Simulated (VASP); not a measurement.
**Fe: single point with PBE**

Fe:

```
Fe
1.0
     2.38269    0.00000    0.00000
    -1.19135    2.06347    0.00000
     0.00000    0.00000    3.77525
Fe
2
Direct
  0.33333 0.66667 0.25000
  0.66667 0.33333 0.75000
```

This cell differs from its parent crystal: volume scaled by 0.91, then relaxed in part.

```yaml
Program: VASP 6.6.1
Task: single point
Functional: PBE
Potentials_or_basis: VASP PAW PBE potentials, release 64 (Fe)
Cutoff: 520 eV
k_mesh: 21 × 21 × 12
Occupations: gaussian, width 0.1 eV
Spin: no spin polarisation
```

| Item | Value |
| --- | --- |
| Pressure | 32.9 GPa |
| Band gap on the k mesh | zero (band 8 reaches 9.06 eV, above the bottom of band 9 at 6.91 eV) |

Stress tensor (GPa, compression positive):
```
33.00  0.00  0.00
 0.00 33.00  0.00
 0.00  0.00 32.79
```

Levels at points of the mesh, in eV from the Fermi level:
```
           k point  band 5  band 6  band 7  band 8  band 9  band 10  band 11  band 12
(0.00, 0.00, 0.00)   -1.76   -1.36   -1.36   -0.95   -0.95     0.57     0.81     0.81
(0.00, 0.00, 0.50)   -2.02   -2.02   -2.02   -2.02    0.37     0.37     0.37     0.37
```

Run time: 41 s on 1 thread of Intel(R) Xeon(R) 6975P-C (Granite Rapids), with other jobs on the host, peak memory 0.19 GiB.

Caveat: the run has no spin polarisation. Spin polarisation is off, so any magnetic state and its effect on volume and gap are missing.
